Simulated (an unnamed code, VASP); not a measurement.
## One calculation of Rb4P, two programs

Contents of INCAR:

```
PREC     = Accurate       # precision mode
ENCUT    = 520            # plane-wave cutoff, eV
EDIFF    = 1E-6           # SCF threshold, eV
ISMEAR   = 0              # smearing method
SIGMA    = 0.2            # smearing width, eV
LREAL    = F              # projectors in reciprocal space
LASPH    = T              # aspherical terms in the spheres
NELM     = 80             # most SCF steps
ALGO     = Normal         # electronic algorithm
ISIF     = 2              # what is computed and relaxed
LWAVE    = F              # write WAVECAR
LCHARG   = T              # write CHGCAR
GGA      = PE             # functional
LELF     = T              # ELF
LVHAR    = T            
NBANDS   = 52             # bands
```

Contents of KPOINTS:

```
regular mesh
0
Gamma
  4 4 2
```

POSCAR

```
Rb4P
1.0
    5.8658525512      0.0000000000      0.0000000000
    0.0000000000      5.8658525512      0.0000000000
    0.0000000000      0.0000000000     17.5454354098
Rb P
8 2
Direct
    0.5000000000      0.0000000000      0.1078553626
    0.5000000000      0.0000000000      0.6078553626
    0.0000000000      0.5000000000      0.3921446374
    0.0000000000      0.5000000000      0.8921446374
    0.5000000000      0.0000000000      0.3921446374
    0.5000000000      0.0000000000      0.8921446374
    0.0000000000      0.5000000000      0.1078553626
    0.0000000000      0.5000000000      0.6078553626
    0.0000000000      0.0000000000      0.0000000000
    0.0000000000      0.0000000000      0.5000000000
```

Input for the unnamed code:

```yaml
crystal:
  lattice:
    - [5.8658525512, 0.0, 0.0]
    - [0.0, 5.8658525512, 0.0]
    - [0.0, 0.0, 17.5454354098]
  atoms:
    - { symbol: Rb, position: [0.5, 0.0, 0.1078553626] }
    - { symbol: Rb, position: [0.5, 0.0, 0.6078553626] }
    - { symbol: Rb, position: [0.0, 0.5, 0.3921446374] }
    - { symbol: Rb, position: [0.0, 0.5, 0.8921446374] }
    - { symbol: Rb, position: [0.5, 0.0, 0.3921446374] }
    - { symbol: Rb, position: [0.5, 0.0, 0.8921446374] }
    - { symbol: Rb, position: [0.0, 0.5, 0.1078553626] }
    - { symbol: Rb, position: [0.0, 0.5, 0.6078553626] }
    - { symbol: P, position: [0.0, 0.0, 0.0] }
    - { symbol: P, position: [0.0, 0.0, 0.5] }
basis:
  ecutwfc: 420
kpoints:
  mp_grid: { grid: [4, 4, 2] }
hamiltonian:
  xc: pbe
scf:
  occupations: { method: gaussian, width: 0.2 }
  lower_state_search: "off"
output:
  forces: true
  stress: true
  eigenvalues: true
```

Alike in both runs: task single point; functional PBE; k mesh 4 × 4 × 2; occupations gaussian, width 0.2 eV; no spin polarisation.

|  | VASP | unnamed code |
| --- | --- | --- |
| version | VASP 6.6.1 | unnamed code |
| potentials or method | VASP PAW PBE potentials, release 64 (Rb_sv, P) | scalar-relativistic, plane waves, PAW |
| plane-wave cutoff (eV) | 520 | 420 |
| valence electrons in the cell | 82 | 82 |

|  | VASP | unnamed code | unnamed code less VASP |
| --- | --- | --- | --- |
| gap on the k mesh at the Fermi level (eV) | none | none | - |
| pressure (GPa) | 0.0 | 0.0 | -0.01 |
| rms of the force components (eV/Å) | 0.005 | 0.003 | -0.0018 |

Atom by atom the forces differ by 0.002 eV/Å (rms over components). A gap of «none» marks a metal or a gap that the smearing closes. With one functional, cell and mesh, what is left measures potentials, basis and numerics.

Run times:

- unnamed code: 24 s of wall time on 1 thread of an Intel Xeon Platinum 8488C (Sapphire Rapids), started by `dft run input.yaml --threads 1 --pin off --max-ram 2048MiB --backend cpu --events-out ev --progress --plain --runs-dir out`.

Each run was timed once on a shared host, so it is rough. A run may also have computed things that aren't shown. The unnamed code was a development build.
